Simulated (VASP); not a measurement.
Write the native input for VASP 6.6.1 that does the following.

* Task: single point
* Functional: r2SCAN
* Potentials or basis: VASP PAW PBE potentials, release 64 (C)
* Cutoff: 660 eV
* k mesh: 12 × 12 × 8
* Occupations: gaussian, width 0.01 eV
* Spin: no spin polarisation
* Dipole correction: no
* Further INCAR settings: ALGO = Normal; EDIFF = 1e-06; NBANDS = 16

C:

```
C
1.0
     2.51000    0.00000    0.00000
    -1.25500    2.17372    0.00000
     0.00000    0.00000    4.16000
C
4
Direct
  0.33333 0.66667 0.07692
  0.66667 0.33333 0.57692
  0.66667 0.33333 0.92308
  0.33333 0.66667 0.42308
```

These files were run (other wordings do the same):

POSCAR

```
C
1.0
    2.5100000000      0.0000000000      0.0000000000
   -1.2550000000      2.1737237635      0.0000000000
    0.0000000000      0.0000000000      4.1600000000
C
4
Direct
    0.3333333333      0.6666666667      0.0769230800
    0.6666666667      0.3333333333      0.5769230800
    0.6666666667      0.3333333333      0.9230769200
    0.3333333333      0.6666666667      0.4230769200
```

INCAR.step1

```
SYSTEM = C
ALGO = Normal
EDIFF = 1E-5
ENCUT = 660
GGA = PE
GGA_COMPAT = .FALSE.
ISMEAR = 0
LASPH = .TRUE.
LCHARG = .FALSE.
LREAL = .FALSE.
LWAVE = .TRUE.
NBANDS = 16
NELM = 120
PREC = Accurate
SIGMA = 0.01
```

INCAR.step2

```
SYSTEM = C
ALGO = Normal
EDIFF = 1E-6
ENCUT = 660
GGA_COMPAT = .FALSE.
ISIF = 2
ISMEAR = 0
ISTART = 1
LASPH = .TRUE.
LCHARG = .FALSE.
LMIXTAU = .TRUE.
LREAL = .FALSE.
LWAVE = .FALSE.
METAGGA = R2SCAN
NBANDS = 16
NELM = 120
PREC = Accurate
SIGMA = 0.01
```

KPOINTS

```
k-points
0
G
  12 12 8
  0 0 0
```

Potentials or basis: VASP PAW PBE potentials, release 64 (C).

Launch:

```console
$ cat potpaw_PBE.64/C/POTCAR > POTCAR
$ cp INCAR.step1 INCAR
$ mpirun -np 1 vasp_std > vasp.out
$ cp INCAR.step2 INCAR
$ mpirun -np 1 vasp_std > vasp.out
```

It gave:

```yaml
Pressure: 2.8 GPa
Largest_force: 5.308 eV/Å
Band_gap_on_the_k_mesh: 0.80 eV (least direct gap 3.06 eV)
```

Caveat: the stress differs along the axes, from -3 to 14 GPa; the PAW data sets were made with another functional, which shifts forces and pressure a little.

It took 2.1 min on 1 thread of Intel(R) Xeon(R) Processor (Emerald Rapids) (shared host), peak memory 0.17 GiB.
